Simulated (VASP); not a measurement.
A run of VASP 6.6.1 is set up as follows.

The input INCAR:

```
PREC = Accurate ; ENCUT = 520
EDIFF = 1E-7 ; ISMEAR = -1
SIGMA = 0.05 ; LREAL = False
LASPH = True ; NELM = 150
ALGO = Normal ; ISIF = 2
LWAVE = False ; LCHARG = False
ISPIN = 2 ; MAGMOM = 4 0
LORBIT = 11 ; LMAXMIX = 4
GGA = RE ; NBANDS = 20
```

File KPOINTS:

```
regular mesh
0
Gamma
  7 7 7
```

Contents of POSCAR:

```
MnS
1.0
    0.0000000000      2.5953323825      2.5953323825
    2.5953323825      0.0000000000      2.5953323825
    2.5953323825      2.5953323825      0.0000000000
Mn S
1 1
Direct
    0.0000000000      0.0000000000      0.0000000000
    0.5000000000      0.5000000000      0.5000000000
```

Potentials or basis: VASP PAW PBE potentials, release 64 (Mn_pv, S).

Run with:

```bash
$ cat potpaw_PBE.64/Mn_pv/POTCAR potpaw_PBE.64/S/POTCAR > POTCAR
$ mpirun -np 1 vasp_std > vasp.out
```

Task: What does it give for the site moments?

Result: Mn +4.26; S +0.10 μB.

Task: Estimate the pressure.

Result: -0.1 GPa.

Caveat: the PAW data sets were made with another functional, which shifts forces and pressure a little; a cell with one magnetic atom can't hold antiferromagnetic order, which such compounds often take.

Time and hardware: a run of the revPBE single point behind this (2 atoms in its input) needed 14 s of wall time on one MPI rank of Intel Xeon 8481C. The host was shared with other jobs.
